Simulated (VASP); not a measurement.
# AlGa3N4 (Cm) in VASP: a series of runs

Runs on AlGa3N4. Level: r2SCAN. Tasks: single point.

All numbers are computed with VASP 6.6.1; they aren't measurements. Logs are shortened: lines on timing, memory, paths and dates and some standing lists are left out, and cuts for length are marked.

## 1. The cell of the first run

The structure is monoclinic, space group Cm (No. 8). The conventional cell has a = 6.315 Å, b = 6.315 Å, c = 9.310 Å, α = 90.00°, β = 106.42°, γ = 90.00°. Within 2.5 Å of Al (site symmetry m) lie 4 N at 1.89 Å. Within 2.5 Å of Al (site symmetry m) lie 4 N at 1.89 Å. Within 2.6 Å of Ga (site symmetry 1) lie 4 N at 1.95 to 2.03 Å. Within 2.6 Å of Ga (site symmetry 1) lie 4 N at 1.95 Å. Ga (site symmetry m) has 4 N at 1.95 Å within 2.6 Å. Within 2.6 Å of Ga (site symmetry m) lie 4 N at 1.95 Å. N (site symmetry 1) has 1 Al at 1.89 Å and 3 Ga at 1.95 Å within 2.5 Å. N (site symmetry 1) has 1 Al at 1.89 Å and 3 Ga at 1.95 Å within 2.5 Å.

## 2. Single point, r2SCAN (the part above a cut slid along it)

The input, POSCAR:

```
AlGa3N4
1.0
    0.0000000000     -4.4653444451      0.0000000000
    0.0000000000      0.0000000000     -4.4653444451
    8.9306888901     -1.8607090303     -1.8607090303
Al Ga N
2 6 8
Direct
   -0.3391312950     -0.3391312950      0.8138500000
   -0.1307812950     -0.1307812950      0.3138500000
    0.4733937050     -0.0266062950      0.0638500000
    0.2650437050     -0.2349562950      0.5638500000
   -0.0266062950      0.4733937050      0.0638500000
   -0.2349562950      0.2650437050      0.5638500000
    0.1608687050      0.1608687050      0.8138500000
    0.3692187050      0.3692187050      0.3138500000
    0.1648402576      0.6755423678      0.1915255275
   -0.0435097424      0.4671923678      0.6915255275
    0.6755423678      0.1648402576      0.1915255275
    0.4671923678     -0.0435097424      0.6915255275
   -0.1454549578     -0.1454549578      0.9361744725
    0.0628950422      0.0628950422      0.4361744725
    0.3652471524      0.3652471524      0.9361744725
    0.5735971524      0.5735971524      0.4361744725
```

The input, INCAR.step1:

```
SYSTEM = AlGa3N4
ALGO = Normal
EDIFF = 1E-4
ENCUT = 520
GGA = PE
ISMEAR = 0
LASPH = .TRUE.
LCHARG = .FALSE.
LREAL = Auto
LWAVE = .TRUE.
NBANDS = 76
NELM = 80
PREC = Accurate
SIGMA = 0.05
```

The input, INCAR.step2:

```
SYSTEM = AlGa3N4
ALGO = Normal
EDIFF = 1E-7
ENCUT = 520
ISIF = 2
ISMEAR = 0
ISTART = 1
LASPH = .TRUE.
LCHARG = .FALSE.
LMIXTAU = .TRUE.
LREAL = Auto
LWAVE = .FALSE.
METAGGA = R2SCAN
NBANDS = 76
NELM = 80
PREC = Accurate
SIGMA = 0.05
```

The input, KPOINTS:

```
k-points
0
G
  5 5 3
  0 0 0
```

Potentials or basis: VASP PAW PBE potentials, release 64 (Al, Ga_d, N).

Launch:

```console
$ cat potpaw_PBE.64/Al/POTCAR potpaw_PBE.64/Ga_d/POTCAR potpaw_PBE.64/N/POTCAR > POTCAR
$ cp INCAR.step1 INCAR
$ mpirun -np 1 vasp_std > vasp.out
$ cp INCAR.step2 INCAR
$ mpirun -np 1 vasp_std > vasp.out
```

OUTCAR:

```text
SYSTEM = AlGa3N4
   EDIFF = 1E-7
   ENCUT = 520
   ISIF = 2
   ISMEAR = 0
   ISTART = 1
   LASPH = .TRUE.
   LREAL = Auto
   METAGGA = R2SCAN
   NELM = 80
   PREC = Accurate

 ion  position               nearest neighbor table
   1  0.661  0.661  0.814-  13 1.89  12 1.89  10 1.89  15 1.89   3 2.93   5 2.93
   2  0.869  0.869  0.314-  14 1.89  11 1.89   9 1.89  16 1.89
   3  0.473  0.973  0.064-   9 1.95  11 1.95  13 2.01  15 2.03   1 2.93
   4  0.265  0.765  0.564-  10 1.95  16 1.95  14 1.95  12 1.95
   5  0.973  0.473  0.064-  11 1.95   9 1.95  13 2.01  15 2.03   1 2.93
   6  0.765  0.265  0.564-  12 1.95  16 1.95  14 1.95  10 1.95
   7  0.161  0.161  0.814-  15 1.95  12 1.95  10 1.95  13 1.95
   8  0.369  0.369  0.314-  16 1.95  11 1.95   9 1.95  14 1.95
   9  0.165  0.676  0.192-   2 1.89   3 1.95   5 1.95   8 1.95
  10  0.956  0.467  0.692-   1 1.89   4 1.95   6 1.95   7 1.95
  11  0.676  0.165  0.192-   2 1.89   5 1.95   3 1.95   8 1.95
  12  0.467  0.956  0.692-   1 1.89   6 1.95   4 1.95   7 1.95
  13  0.855  0.855  0.936-   1 1.89   7 1.95   5 2.01   3 2.01
  14  0.063  0.063  0.436-   2 1.89   4 1.95   6 1.95   8 1.95
  15  0.365  0.365  0.936-   1 1.89   7 1.95   5 2.03   3 2.03
  16  0.574  0.574  0.436-   2 1.89   4 1.95   6 1.95   8 1.95

  LATTYP: Found a base centered monoclinic cell.
 ALAT       =     6.3149506749
 B/A-ratio  =     1.0000000000
 C/A-ratio  =     1.4743265886
 COS(beta)  =    -0.2826375128

  Lattice vectors:

 A1 = (   0.0000000000,   4.4653444451,   0.0000000000)
 A2 = (   0.0000000000,   0.0000000000,   4.4653444451)
 A3 = (   8.9306888901,  -1.8607090303,  -1.8607090303)

Analysis of symmetry for initial positions (statically):
=====================================================================
 Subroutine PRICEL returns:
 Original cell was already a primitive cell.

 Routine SETGRP: Setting up the symmetry group for a
 base centered monoclinic supercell.

 Subroutine GETGRP returns: Found  2 space group operations
 (whereof  2 operations were pure point group operations)
 out of a pool of  4 trial point group operations.

The static configuration has the point symmetry C_1h.

Analysis of symmetry for dynamics (positions and initial velocities):
=====================================================================
 Subroutine PRICEL returns:
 Original cell was already a primitive cell.

 Routine SETGRP: Setting up the symmetry group for a
 base centered monoclinic supercell.

 Subroutine GETGRP returns: Found  2 space group operations
 (whereof  2 operations were pure point group operations)
 out of a pool of  4 trial point group operations.

[... 135 lines left out ...]
   POTIM  = 0.5000    time-step for ionic-motion
   TEBEG  =    0.0;   TEEND  =   0.0 temperature during run
   PSTRESS=    0.0 pullay stress
   NELECT =     124.0000    total number of electrons
   NUPDOWN=      -1.0000    fix difference up-down
   EMIN   =  10.00;   EMAX   =-10.00  energy-range for DOS
   EFERMI =   0.00;   METHOD = LEGACY
   ISMEAR =     0;   SIGMA  =   0.05  broadening in eV -4-tet -1-fermi 0-gaus
   EFERMI_NEDOS =   21; number of points for ismear=-14 and -15
   IALGO  =     38    algorithm
   IMIX   =      4    mixing-type and parameters
     AMIX     =   0.40;   BMIX     =  1.00
     AMIX_MAG =   1.60;   BMIX_MAG =  1.00
  volume/ion in A,a.u.               =      11.13        75.11
  Fermi-wavevector in a.u.,A,eV,Ry     =   1.451055  2.742096 28.647877  2.105560
  Thomas-Fermi vector in A             =   2.568596
   LORBIT       =      0    0 simple, 1 ext, 2 COOP (PROOUT), +10 PAW based schemes
   METAGGA = R2SCAN    functional components
   LHFCALC =     F    Hartree Fock is set to
   AEXX    =    0.0000 exact exchange contribution
   IVDW    =     0    specifies the selected vdW correction
   LEPSILON=     F    determine dielectric tensor
   LRPA    =     F    only Hartree local field effects (RPA)
 non-spin polarized calculation
 Gauss-broadening in eV      SIGMA  =   0.05
  energy-cutoff  :      520.00
  volume of cell :      178.07
 maximum number of plane-waves:      4837
 NGX is ok and might be reduce to    36

 number of electron     124.0000034 magnetization

 Free energy of the ion-electron system (eV)
  ---------------------------------------------------
  ext. energy  EPLUGINS =         0.00000000
  ---------------------------------------------------
  free energy    TOTEN  =      -168.54597914 eV

  energy without entropy =     -168.54597914  energy(sigma->0) =     -168.54597914

 E-fermi :   5.6507     XC(G=0): -12.3991

 val. band max:        5.3876968383   @ k =   0.0000   0.0000   0.0000
 cond. band min:       7.7534514283   @ k =   0.0000   0.0000   0.0000
 fundamental gap:      2.3657545900
 Fermi energy:         5.6507446570

 k-point     1 :       0.0000    0.0000    0.0000
  band No.  band energies     occupation
      1     -11.2847      2.00000
      2     -10.5244      2.00000
      3     -10.3686      2.00000
      4     -10.0254      2.00000
      5      -9.9256      2.00000
      6      -9.8882      2.00000
[... 1837 lines left out ...]
     73      13.5810      0.00000
     74      13.9296      0.00000
 [bands above 74 left out]

------------------------ aborting loop because EDIFF is reached ----------------------------------------

  FORCE on cell =-STRESS in cart. coord.  units (eV):
  Direction    XX          YY          ZZ          XY          YZ          ZX
  --------------------------------------------------------------------------------------
  -------------------------------------------------------------------------------------
  Total        1.8458040     -1.2432990     -1.2432990     -6.0040583     -1.5731063     -6.0039886
  in kB       16.6073862    -11.1864236    -11.1864236    -54.0207482    -14.1538229    -54.0201211
  external PRESSURE =      -1.9218203 kB  Pullay stress =       0.0000000 kB

 VOLUME and BASIS-vectors are now :
 -----------------------------------------------------------------------------
  energy-cutoff  :      520.00
  volume of cell :      178.07
      direct lattice vectors                 reciprocal lattice vectors
     0.000000000 -4.465344445  0.000000000    -0.046659334 -0.223946890  0.000000000
     0.000000000  0.000000000 -4.465344445    -0.046659334  0.000000000 -0.223946890
     8.930688890 -1.860709030 -1.860709030     0.111973445  0.000000000  0.000000000

 POSITION                                       TOTAL-FORCE (eV/Angst)
 -----------------------------------------------------------------------------------
      7.26824     -4.46534     -4.46534        -0.247166      0.107137      0.107137
      2.80290     -4.46534     -4.46534         0.102779     -0.073878     -0.073878
      0.57022     -2.23267     -4.46534        -0.419957     -1.051712     -1.116738
      5.03557     -2.23267     -4.46534         0.072660     -0.018814     -0.000717
      0.57022     -4.46534     -2.23267        -0.419957     -1.116738     -1.051712
      5.03557     -4.46534     -2.23267         0.072660     -0.000717     -0.018814
[... 8 lines left out ...]
      8.36068     -3.37290     -3.37290         0.599373      1.237049      1.237049
      3.89534     -3.37290     -3.37290        -0.110401     -0.071007     -0.071007
 -----------------------------------------------------------------------------------
    total drift:                               -0.059045      0.010979      0.010979

  FREE ENERGIE OF THE ION-ELECTRON SYSTEM (eV)
  ---------------------------------------------------
  free  energy   TOTEN  =      -168.5459791363 eV

  energy  without entropy=     -168.5459791363  energy(sigma->0) =     -168.54597914
```

Run time: 21 min. Hardware: 1 thread of AMD EPYC 9R45 (Zen 5), shared host; peak memory 0.4 GiB.

What came out:

* Free energy: -168.5460 eV
* Pressure: -0.2 GPa
* Largest force: 2.172 eV/Å
* Band gap on the k mesh: 2.37 eV

Forces on the atoms (eV/Å):
```
Al  -0.247  0.107  0.107
Al   0.103 -0.074 -0.074
Ga  -0.420 -1.052 -1.117
Ga   0.073 -0.019 -0.001
Ga  -0.420 -1.117 -1.052
Ga   0.073 -0.001 -0.019
Ga  -0.286  0.085  0.085
Ga   0.066 -0.075 -0.075
N    0.230 -0.273 -0.524
N   -0.046  0.161  0.078
N    0.230 -0.524 -0.273
N   -0.046  0.078  0.161
N    0.305  1.520  1.520
N   -0.103  0.017  0.017
N    0.599  1.237  1.237
N   -0.110 -0.071 -0.071
```

Stress tensor (GPa, compression positive):
```
 1.66 -5.40 -5.40
-5.40 -1.12 -1.42
-5.40 -1.42 -1.12
```

Caveat: the cell differs from its parent crystal (the part above a cut slid along it); the PAW data sets were made with another functional, which shifts forces and pressure a little.

## 3. Single point, r2SCAN (the part above a cut slid along it)

The input, POSCAR:

```
AlGa3N4
1.0
    0.0000000000     -4.4653444451      0.0000000000
    0.0000000000      0.0000000000     -4.4653444451
    8.9306888901     -0.3719631923     -0.3719631923
Al Ga N
2 6 8
Direct
   -0.0677937050     -0.0677937050      0.8138500000
   -0.0261437050     -0.0261437050      0.3138500000
    0.4946812950     -0.0053187050      0.0638500000
    0.4530312950     -0.0469687050      0.5638500000
   -0.0053187050      0.4946812950      0.0638500000
   -0.0469687050      0.4530312950      0.5638500000
    0.4322062950      0.4322062950      0.8138500000
    0.4738562950      0.4738562950      0.3138500000
    0.2286948685      0.7393969787      0.1915255275
    0.1870448685      0.6977469787      0.6915255275
    0.7393969787      0.2286948685      0.1915255275
    0.6977469787      0.1870448685      0.6915255275
    0.1666656113      0.1666656113      0.9361744725
    0.2083156113      0.2083156113      0.4361744725
    0.6773677215      0.6773677215      0.9361744725
    0.7190177215      0.7190177215      0.4361744725
```

The input, INCAR.step1:

```
PREC     = Accurate       # precision mode
ENCUT    = 520            # plane-wave cutoff, eV
ISMEAR   = 0              # smearing method
SIGMA    = 0.05           # smearing width, eV
LREAL    = Auto         
LASPH    = True           # aspherical terms in the spheres
NELM     = 80             # most SCF steps
NBANDS   = 76             # bands
GGA      = PE             # functional
ALGO     = Normal         # electronic algorithm
EDIFF    = 1E-4           # SCF threshold, eV
LWAVE    = True           # write WAVECAR
LCHARG   = False          # write CHGCAR
```

The input, INCAR.step2:

```
PREC     = Accurate       # precision mode
ENCUT    = 520            # plane-wave cutoff, eV
EDIFF    = 1E-6           # SCF threshold, eV
ISMEAR   = 0              # smearing method
SIGMA    = 0.05           # smearing width, eV
LREAL    = Auto         
LASPH    = True           # aspherical terms in the spheres
NELM     = 80             # most SCF steps
ALGO     = Normal         # electronic algorithm
ISIF     = 2              # what is computed and relaxed
LWAVE    = False          # write WAVECAR
LCHARG   = False          # write CHGCAR
METAGGA  = R2SCAN         # meta-GGA
LMIXTAU  = True         
NBANDS   = 76             # bands
ISTART   = 1
```

The input, KPOINTS:

```
regular mesh
0
Gamma
  5 5 3
```

Potentials or basis: VASP PAW PBE potentials, release 64 (Al, Ga_d, N).

Launch:

```console
$ cat potpaw_PBE.64/Al/POTCAR potpaw_PBE.64/Ga_d/POTCAR potpaw_PBE.64/N/POTCAR > POTCAR
$ cp INCAR.step1 INCAR
$ mpirun -np 1 vasp_std > vasp.out
$ cp INCAR.step2 INCAR
$ mpirun -np 1 vasp_std > vasp.out
```

It took 14 min on 1 thread of Intel Xeon 6975P-C (Granite Rapids), shared host; peak memory 0.43 GiB.

Results (log left out):

- Free energy: -168.5387 eV
- Pressure: -0.2 GPa
- Largest force: 2.082 eV/Å
- Band gap on the k mesh: 2.37 eV

Forces in eV/Å, atoms in the order of the input:
```
Al  -0.251 -0.111 -0.111
Al   0.101  0.083  0.083
Ga  -0.418  1.079  1.072
Ga   0.067  0.020  0.001
Ga  -0.418  1.072  1.079
Ga   0.067  0.001  0.020
Ga  -0.283 -0.076 -0.076
Ga   0.083  0.070  0.070
N    0.226  0.443  0.355
N   -0.047 -0.074 -0.164
N    0.226  0.355  0.443
N   -0.047 -0.164 -0.074
N    0.526 -1.306 -1.306
N   -0.117  0.076  0.076
N    0.383 -1.447 -1.447
N   -0.099 -0.022 -0.022
```

Stress tensor (GPa, compression positive):
```
 1.72  5.41  5.41
 5.41 -1.11 -1.40
 5.41 -1.40 -1.11
```

Levels at points of the mesh, in eV from the valence-band top:
```tsv
k point	band 59	band 60	band 61	band 62	band 63	band 64	band 65	band 66
(0.00, 0.00, 0.00)	-1.27	-0.42	-0.10	0.00	2.37	3.25	3.54	3.66
```

Caveat: the cell differs from its parent crystal (the part above a cut slid along it); the PAW data sets were made with another functional, which shifts forces and pressure a little.

## 4. Single point, r2SCAN (the part above a cut slid along it)

The input, POSCAR:

```
AlGa3N4
1.0
    0.0000000000     -4.4653444451      0.0000000000
    0.0000000000      0.0000000000     -4.4653444451
    8.9306888901     -1.1163361113     -1.1163361113
Al Ga N
2 6 8
Direct
   -0.2034625000     -0.2034625000      0.8138500000
   -0.0784625000     -0.0784625000      0.3138500000
    0.4840375000     -0.0159625000      0.0638500000
    0.3590375000     -0.1409625000      0.5638500000
   -0.0159625000      0.4840375000      0.0638500000
   -0.1409625000      0.3590375000      0.5638500000
    0.2965375000      0.2965375000      0.8138500000
    0.4215375000      0.4215375000      0.3138500000
    0.1967675630      0.7074696732      0.1915255275
    0.0717675630      0.5824696732      0.6915255275
    0.7074696732      0.1967675630      0.1915255275
    0.5824696732      0.0717675630      0.6915255275
    0.0106053268      0.0106053268      0.9361744725
    0.1356053268      0.1356053268      0.4361744725
    0.5213074370      0.5213074370      0.9361744725
    0.6463074370      0.6463074370      0.4361744725
```

Changes to INCAR.step1 since step 3:

```diff
@@ -6,3 +6,3 @@
 LASPH    = True           # aspherical terms in the spheres
-NELM     = 80             # most SCF steps
+NELM     = 60             # most SCF steps
 NBANDS   = 76             # bands
```

Changes to INCAR.step2 since step 3:

```diff
@@ -7,3 +7,3 @@
 LASPH    = True           # aspherical terms in the spheres
-NELM     = 80             # most SCF steps
+NELM     = 60             # most SCF steps
 ALGO     = Normal         # electronic algorithm
@@ -11,5 +11,7 @@
 LWAVE    = False          # write WAVECAR
-LCHARG   = False          # write CHGCAR
+LCHARG   = True           # write CHGCAR
 METAGGA  = R2SCAN         # meta-GGA
 LMIXTAU  = True         
+LELF     = True           # ELF
+LVHAR    = True         
 NBANDS   = 76             # bands
```

KPOINTS is that of step 3.

Launch:

```console
$ cat potpaw_PBE.64/Al/POTCAR potpaw_PBE.64/Ga_d/POTCAR potpaw_PBE.64/N/POTCAR > POTCAR
$ cp INCAR.step1 INCAR
$ mpirun -np 1 vasp_std > vasp.out
$ cp INCAR.step2 INCAR
$ mpirun -np 1 vasp_std > vasp.out
```

Run time: 14 min. Hardware: 1 thread of Intel Xeon 6975P-C (Granite Rapids), shared host; peak memory 0.43 GiB.

Results (log left out):

| Quantity | Value |
| --- | --- |
| Free energy | -163.1806 eV |
| Pressure | -1.1 GPa |
| Largest force | 1.322 eV/Å |
| Band gap on the k mesh | 0.25 eV (least direct gap 0.79 eV) |

Forces in eV/Å, atoms in the order of the input:
```
Al  -0.874 -0.018 -0.018
Al   0.514  0.026  0.026
Ga  -0.378 -0.242  0.226
Ga   0.214 -0.017 -0.006
Ga  -0.378  0.226 -0.242
Ga   0.214 -0.006 -0.017
Ga  -1.322  0.034  0.034
Ga   0.416 -0.016 -0.016
N    1.209  0.101 -0.098
N   -0.341  0.031 -0.029
N    1.209 -0.098  0.101
N   -0.341 -0.029  0.031
N    0.044  0.522  0.522
N   -0.244  0.064  0.064
N    0.268 -0.516 -0.516
N   -0.209 -0.064 -0.064
```

Stress tensor (GPa, compression positive):
```
  9.65  -0.03  -0.03
 -0.03  -6.43 -10.17
 -0.03 -10.17  -6.43
```

Levels at points of the mesh, in eV from the valence-band top:
| k point | band 59 | band 60 | band 61 | band 62 | band 63 | band 64 | band 65 | band 66 |
| --- | --- | --- | --- | --- | --- | --- | --- | --- |
| (0.00, 0.00, 0.00) | -1.49 | -1.22 | -0.70 | -0.52 | 0.27 | 0.30 | 1.85 | 2.78 |

Caveat: the cell differs from its parent crystal (the part above a cut slid along it); the stress differs along the axes, from -6 to 10 GPa; semilocal functionals underestimate gaps, and a narrow one can read as zero; the PAW data sets were made with another functional, which shifts forces and pressure a little. A k mesh can miss the band edges.

## 5. Overview

```csv
cell,gap on the mesh (eV),pressure (GPa),largest force (eV/Å)
"a = 4.465, b = 4.465, c = 9.310 Å, angles 78.5, 78.5, 90.0°, 16 atoms",2.37,-0.2,2.17
"a = 4.465, b = 4.465, c = 8.946 Å, angles 87.6, 87.6, 90.0°, 16 atoms",2.37,-0.2,2.08
"a = 4.465, b = 4.465, c = 9.069 Å, angles 82.9, 82.9, 90.0°, 16 atoms",0.25,-1.1,1.32
```

Alike in all rows: task single point; level r2SCAN; potentials or basis VASP PAW PBE potentials, release 64 (Al, Ga_d, N); no spin polarisation; k mesh 5 × 5 × 3; cutoff (eV) 520; smearing gaussian 0.05 eV.

Caveats: the PAW data sets were made with another functional, which shifts forces and pressure a little; the stress differs along the axes, from -6 to 10 GPa (at least some runs); semilocal functionals underestimate gaps, and a narrow one can read as zero (at least some runs).

Absolute energies hang on the potentials; compare differences alone.
